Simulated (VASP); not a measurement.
# P (C2/m) in VASP: relaxation of cell and atoms with PBE

Aim: the relaxation of cell and atoms of P with PBE.

All numbers are computed with VASP 6.6.1; they aren't measurements. Logs are shortened: lines on timing, memory, paths and dates and some standing lists are left out, and cuts for length are marked.

## 1. The cell of the first run

It takes space group C2/m (No. 12, monoclinic). Conventional cell: a = 10.088 Å, b = 8.971 Å, c = 5.835 Å, α = 90.00°, β = 90.14°, γ = 90.00°. Within 2.9 Å of P (site symmetry m) lie 3 P at 2.21 Å. Within 2.9 Å of P (site symmetry m) lie 3 P at 2.21 Å. P (site symmetry 1) has 3 P at 2.21 Å within 2.9 Å.

## 2. Relaxation of cell and atoms, PBE

Input file INCAR:

```
SYSTEM = P
ALGO     = Normal         ! electronic algorithm
EDIFF    = 1E-6           ! SCF threshold, eV
EDIFFG   = -0.01          ! ionic threshold
ENCUT    = 600            ! plane-wave cutoff, eV
GGA      = PE             ! functional
IBRION   = 2              ! ionic algorithm
ISIF     = 3              ! what is computed and relaxed
ISMEAR   = 0              ! smearing method
LASPH    = .True.         ! aspherical terms in the spheres
LCHARG   = .False.        ! write CHGCAR
LREAL    = .False.        ! projectors in reciprocal space
LWAVE    = .False.        ! write WAVECAR
NELM     = 100            ! most SCF steps
NSW      = 100            ! ionic steps
PREC     = Accurate       ! precision mode
SIGMA    = 0.02           ! smearing width, eV
```

Input file KPOINTS:

```
k-points
0
Gamma
  4 4 4
  0 0 0
```

Input file POSCAR:

```
P
1.0
    5.0437709281     -4.4854073610      0.0000000000
    5.0437709281      4.4854073610      0.0000000000
   -0.0139391992      0.0000000000      5.8353940962
P
8
Direct
    0.8387263994      0.8387263994      0.2523464082
    0.1612736006      0.1612736006      0.7476535918
    0.7147552175      0.7147552175      0.5637277452
    0.2852447825      0.2852447825      0.4362722548
    0.5261292843      0.7722063239      0.2559396357
    0.2277936761      0.4738707157      0.7440603643
    0.4738707157      0.2277936761      0.7440603643
    0.7722063239      0.5261292843      0.2559396357
```

Potentials or basis: VASP PAW PBE potentials, release 64 (P).

Run with:

```bash
$ cat potpaw_PBE.64/P/POTCAR > POTCAR
$ mpirun -np 1 vasp_std > vasp.out
```

OUTCAR:

```text
SYSTEM = P
   EDIFF = 1E-6
   EDIFFG = -0.01
   ENCUT = 600
   GGA = PE
   IBRION = 2
   ISIF = 3
   ISMEAR = 0
   LASPH = .True.
   LREAL = .False.
   NELM = 100
   NSW = 100
   PREC = Accurate

 ion  position               nearest neighbor table
   1  0.839  0.839  0.252-   5 2.21   8 2.21   3 2.21
   2  0.161  0.161  0.748-   6 2.21   7 2.21   4 2.21
   3  0.715  0.715  0.564-   5 2.21   8 2.21   1 2.21
   4  0.285  0.285  0.436-   6 2.21   7 2.21   2 2.21
   5  0.526  0.772  0.256-   8 2.21   1 2.21   3 2.21
   6  0.228  0.474  0.744-   7 2.21   2 2.21   4 2.21
   7  0.474  0.228  0.744-   6 2.21   2 2.21   4 2.21
   8  0.772  0.526  0.256-   5 2.21   1 2.21   3 2.21

  LATTYP: Found a base centered monoclinic cell.
 ALAT       =    10.0875418562
 B/A-ratio  =     0.8892964064
 C/A-ratio  =     0.5784769796
 COS(beta)  =    -0.0023887263

  Lattice vectors:

 A1 = (   5.0437709281,  -4.4854073610,   0.0000000000)
 A2 = (   5.0437709281,   4.4854073610,   0.0000000000)
 A3 = (  -0.0139391992,   0.0000000000,   5.8353940962)

Analysis of symmetry for initial positions (statically):
=====================================================================
 Subroutine PRICEL returns:
 Original cell was already a primitive cell.

 Routine SETGRP: Setting up the symmetry group for a
 base centered monoclinic supercell.

 Subroutine GETGRP returns: Found  4 space group operations
 (whereof  4 operations were pure point group operations)
 out of a pool of  4 trial point group operations.

The static configuration has the point symmetry C_2h.

Analysis of symmetry for dynamics (positions and initial velocities):
=====================================================================
 Subroutine PRICEL returns:
 Original cell was already a primitive cell.

 Routine SETGRP: Setting up the symmetry group for a
 base centered monoclinic supercell.

 Subroutine GETGRP returns: Found  4 space group operations
 (whereof  4 operations were pure point group operations)
 out of a pool of  4 trial point group operations.

The dynamic configuration has the point symmetry C_2h.

 Subroutine INISYM returns: Found  4 space group operations
 (whereof  4 operations are pure point group operations),
 and found     1 'primitive' translations

----------------------------------------------------------------------------------------

                                     Primitive cell

  volume of cell :     264.0325

  direct lattice vectors                    reciprocal lattice vectors
     5.043770928 -4.485407361  0.000000000     0.099132179 -0.111472595  0.000236800
     5.043770928  4.485407361  0.000000000     0.099132179  0.111472595  0.000236800
    -0.013939199  0.000000000  5.835394096     0.000000000  0.000000000  0.171368032

  length of vectors
     6.749704021  6.749704021  5.835410745     0.149175683  0.149175683  0.171368032

  position of ions in fractional coordinates (direct lattice)
     0.838726399  0.838726399  0.252346408
     0.161273601  0.161273601  0.747653592
     0.714755217  0.714755217  0.563727745
     0.285244783  0.285244783  0.436272255
     0.526129284  0.772206324  0.255939636
     0.227793676  0.473870716  0.744060364
     0.473870716  0.227793676  0.744060364
     0.772206324  0.526129284  0.255939636

  ion indices of the primitive-cell ions
   primitive index   ion index
                 1           1
                 2           2
                 3           3
                 4           4
                 5           5
                 6           6
                 7           7
                 8           8

----------------------------------------------------------------------------------------

 KPOINTS: k-points

Automatic generation of k-mesh.
 Grid dimensions read from file:
 generate k-points for:    4    4    4

 Generating k-lattice:

  Cartesian coordinates                     Fractional coordinates (reciprocal lattice)
     0.024783045 -0.027868149  0.000059200     0.250000000 -0.000000000  0.000000000
     0.024783045  0.027868149  0.000059200    -0.000000000  0.250000000  0.000000000
     0.000000000  0.000000000  0.042842008     0.000000000  0.000000000  0.250000000

  Length of vectors
     0.037293921  0.037293921  0.042842008

  Shift w.r.t. Gamma in fractional coordinates (k-lattice)
     0.000000000  0.000000000  0.000000000

 Subroutine IBZKPT returns following result:
 ===========================================

 Found     24 irreducible k-points:

 Following reciprocal coordinates:
            Coordinates               Weight
  0.000000  0.000000  0.000000      1.000000
  0.250000 -0.000000  0.000000      4.000000
  0.500000 -0.000000  0.000000      2.000000
  0.250000  0.250000  0.000000      2.000000
  0.500000  0.250000  0.000000      4.000000
 -0.250000  0.250000  0.000000      2.000000
[... 16 lines left out ...]
 -0.250000  0.250000  0.500000      2.000000
  0.500000  0.500000  0.500000      1.000000
   k-points           NKPTS =     24   k-points in BZ     NKDIM =     24   number of bands    NBANDS=     25
   number of dos      NEDOS =    301   number of ions     NIONS =      8
   total plane-waves  NPLWV = 139968
   dimension x,y,z NGX =    54 NGY =   54 NGZ =   48
   dimension x,y,z NGXF=   108 NGYF=  108 NGZF=   96
   ions per type =               8
   NGX,Y,Z   is equivalent  to a cutoff of  13.30, 13.30, 13.67 a.u.
   NGXF,Y,Z  is equivalent  to a cutoff of  26.60, 26.60, 27.35 a.u.
 SYSTEM =  P
   PREC   = accura    normal or accurate (medium, high low for compatibility)
   ISTART =      0    job   : 0-new  1-cont  2-samecut
   ICHARG =      2    charge: 1-file 2-atom 10-const
   ISPIN  =      1    spin polarized calculation?
   LNONCOLLINEAR =      F non collinear calculations
   LSORBIT =      F    spin-orbit coupling
   LASPH  =      T    aspherical Exc in radial PAW
   ENCUT  =  600.0 eV  44.10 Ry    6.64 a.u.  13.48 13.48 11.65*2*pi/ulx,y,z
   NELM   =    100;   NELMIN=  2; NELMDL= -5     # of ELM steps
   EDIFF  = 0.1E-05   stopping-criterion for ELM
   LREAL  =      F    real-space projection
   EDIFFG = -.1E-01   stopping-criterion for IOM
   NSW    =    100    number of steps for IOM
   IBRION =      2    ionic relax: 0-MD 1-quasi-New 2-CG
   NFREE  =      1    steps in history (QN), initial steepest desc. (CG)
   ISIF   =      3    stress and relaxation
   ISYM   =      2    0-nonsym 1-usesym 2-fastsym
   POTIM  = 0.5000    time-step for ionic-motion
   TEBEG  =    0.0;   TEEND  =   0.0 temperature during run
   PSTRESS=    0.0 pullay stress
   NELECT =      40.0000    total number of electrons
   NUPDOWN=      -1.0000    fix difference up-down
   EMIN   =  10.00;   EMAX   =-10.00  energy-range for DOS
   EFERMI =   0.00;   METHOD = LEGACY
   ISMEAR =     0;   SIGMA  =   0.02  broadening in eV -4-tet -1-fermi 0-gaus
   EFERMI_NEDOS =   21; number of points for ismear=-14 and -15
   IALGO  =     38    algorithm
   IMIX   =      4    mixing-type and parameters
     AMIX     =   0.40;   BMIX     =  1.00
     AMIX_MAG =   1.60;   BMIX_MAG =  1.00
  volume/ion in A,a.u.               =      33.00       222.72
  Fermi-wavevector in a.u.,A,eV,Ry     =   0.872722  1.649205 10.362780  0.761643
  Thomas-Fermi vector in A             =   1.992011
   LORBIT       =      0    0 simple, 1 ext, 2 COOP (PROOUT), +10 PAW based schemes
   GGA     = PE    functional components
   LHFCALC =     F    Hartree Fock is set to
   AEXX    =    0.0000 exact exchange contribution
   IVDW    =     0    specifies the selected vdW correction
   LEPSILON=     F    determine dielectric tensor
   LRPA    =     F    only Hartree local field effects (RPA)
 conjugate gradient relaxation of ions
 non-spin polarized calculation
 Gauss-broadening in eV      SIGMA  =   0.02
  energy-cutoff  :      600.00
  volume of cell :      264.03
 maximum number of plane-waves:      8828
 NGX is ok and might be reduce to    54

--------------------------------------- Ionic step        1  -------------------------------------------

 number of electron      40.0000000 magnetization

 Free energy of the ion-electron system (eV)
  ---------------------------------------------------
  ext. energy  EPLUGINS =         0.00000000
  ---------------------------------------------------
  free energy    TOTEN  =       -42.17987460 eV

  energy without entropy =      -42.17987460  energy(sigma->0) =      -42.17987460

------------------------ aborting loop because EDIFF is reached ----------------------------------------

  FORCE on cell =-STRESS in cart. coord.  units (eV):
  Direction    XX          YY          ZZ          XY          YZ          ZX
  --------------------------------------------------------------------------------------
  -------------------------------------------------------------------------------------
  Total       -0.3107694     -0.2811303     -0.3290282      0.0000000      0.0000000      0.0418555
  in kB       -1.8857813     -1.7059283     -1.9965782      0.0000000      0.0000000      0.2539836
  external PRESSURE =      -1.8627626 kB  Pullay stress =       0.0000000 kB
[... 107 lines left out ...]
  FREE ENERGIE OF THE ION-ELECTRON SYSTEM (eV)
  ---------------------------------------------------
  free  energy   TOTEN  =       -42.1811608447 eV

  energy  without entropy=      -42.1811608447  energy(sigma->0) =      -42.18116084

[... ionic steps 4 to 16 ...]

--------------------------------------- Ionic step       17  -------------------------------------------

 number of electron      40.0000004 magnetization

------------------------ aborting loop because EDIFF is reached ----------------------------------------

  FORCE on cell =-STRESS in cart. coord.  units (eV):
  Direction    XX          YY          ZZ          XY          YZ          ZX
  --------------------------------------------------------------------------------------
  -------------------------------------------------------------------------------------
  Total       -0.0355839     -0.0362975     -0.0362202      0.0000000      0.0000000      0.0081417
  in kB       -0.2039433     -0.2080333     -0.2075903      0.0000000      0.0000000      0.0466630
  external PRESSURE =      -0.2065223 kB  Pullay stress =       0.0000000 kB
[... 69 lines left out ...]
  energy  without entropy=      -42.1855060461  energy(sigma->0) =      -42.18550605

--------------------------------------- Ionic step       19  -------------------------------------------

 number of electron      40.0000004 magnetization

 Free energy of the ion-electron system (eV)
  ---------------------------------------------------
  ext. energy  EPLUGINS =         0.00000000
  ---------------------------------------------------
  free energy    TOTEN  =       -42.18550964 eV

  energy without entropy =      -42.18550964  energy(sigma->0) =      -42.18550964

 E-fermi :  -0.4356     XC(G=0):  -6.8892

 val. band max:       -0.5666860636   @ k =   0.5000  -0.0000   0.5000
 cond. band min:       3.0298156158   @ k =   0.0000   0.0000   0.0000
 fundamental gap:      3.5965016794
 Fermi energy:        -0.4356059786

 k-point     1 :       0.0000    0.0000    0.0000
  band No.  band energies     occupation
      1     -14.4798      2.00000
      2     -14.3773      2.00000
      3      -7.8751      2.00000
      4      -7.8177      2.00000
      5      -7.7187      2.00000
      6      -7.6321      2.00000
[... 696 lines left out ...]
  FREE ENERGIE OF THE ION-ELECTRON SYSTEM (eV)
  ---------------------------------------------------
  free  energy   TOTEN  =       -42.1855096361 eV

  energy  without entropy=      -42.1855096361  energy(sigma->0) =      -42.18550964

 reached required accuracy - stopping structural energy minimisation
```

Run time: 30 min. Hardware: 1 thread of Intel Xeon 8259CL, shared host; peak memory 0.46 GiB.

Results:

```
Free energy                           : -42.1855 eV
Relaxed volume                        : 34.95 Å³/atom
Relaxed cell                          : a = 6.887 Å, b = 6.887 Å, c = 5.938 Å, α = 90.13°, β = 90.13°, γ = 83.06°
Space group after relaxing (to 0.1 Å) : C2/m (No. 12)
Energy gained by relaxing             : 0.7 meV/atom
Ionic steps                           : 19
Pressure after relaxing               : 0.0 GPa
Largest force after relaxing          : 0.005 eV/Å
Band gap on the k mesh                : 3.60 eV (least direct gap 3.63 eV)
```

Forces on the atoms (eV/Å):
```
P    0.003  0.000 -0.002
P   -0.003  0.000  0.002
P    0.004  0.000  0.003
P   -0.004  0.000 -0.003
P    0.000 -0.002 -0.001
P    0.000 -0.002  0.001
P    0.000  0.002  0.001
P    0.000  0.002 -0.001
```

Step by step:
| step | energy change (eV) | largest force (eV/Å) | pressure (GPa) | volume (Å³) |
| --- | --- | --- | --- | --- |
| 1 | 0.0000 | 0.1337 | -0.19 | 264.03 |
| 2 | 0.0040 | 0.2391 | 0.58 | 262.57 |
| 3 | -0.0013 | 0.0175 | 0.06 | 263.55 |
| 4 | -0.0013 | 0.0192 | 0.06 | 263.55 |
| 5 | -0.0015 | 0.0161 | 0.06 | 263.94 |
| 6 | -0.0020 | 0.0341 | 0.05 | 265.09 |
| 7 | -0.0022 | 0.0881 | 0.03 | 267.42 |
| 8 | -0.0022 | 0.0681 | 0.03 | 266.64 |
| 9 | -0.0023 | 0.0674 | 0.04 | 266.75 |
| 10 | -0.0025 | 0.0653 | 0.03 | 267.07 |
| 11 | -0.0028 | 0.0606 | 0.03 | 267.71 |
| 12 | -0.0034 | 0.0520 | 0.03 | 269.00 |
| 13 | -0.0043 | 0.0381 | 0.02 | 271.59 |
| 14 | -0.0051 | 0.0561 | 0.02 | 276.81 |
| 15 | -0.0055 | 0.0215 | 0.00 | 278.40 |
| 16 | -0.0056 | 0.0110 | -0.02 | 279.40 |
| 17 | -0.0056 | 0.0118 | -0.02 | 279.55 |
| 18 | -0.0056 | 0.0112 | 0.02 | 279.62 |
| 19 | -0.0056 | 0.0047 | 0.00 | 279.59 |

Final structure:
```yaml
crystal:
  lattice:
    - [5.15573, -4.56611, -0.00156]
    - [5.15573, 4.56611, -0.00156]
    - [-0.01602, 0.00000, 5.93830]
  atoms:
    - { symbol: P, position: [0.83626, 0.83626, 0.25298] }
    - { symbol: P, position: [0.16374, 0.16374, 0.74702] }
    - { symbol: P, position: [0.71601, 0.71601, 0.55877] }
    - { symbol: P, position: [0.28399, 0.28399, 0.44123] }
    - { symbol: P, position: [0.53067, 0.77195, 0.25735] }
    - { symbol: P, position: [0.22805, 0.46933, 0.74265] }
    - { symbol: P, position: [0.46933, 0.22805, 0.74265] }
    - { symbol: P, position: [0.77195, 0.53067, 0.25735] }
```

Caveat: this functional lacks dispersion, which holds the molecules together, so the pressure and a relaxed volume are unreliable; this functional lacks dispersion, which binds layers or chains, so the pressure and a relaxed spacing across them are unreliable. A k mesh can miss the band edges.
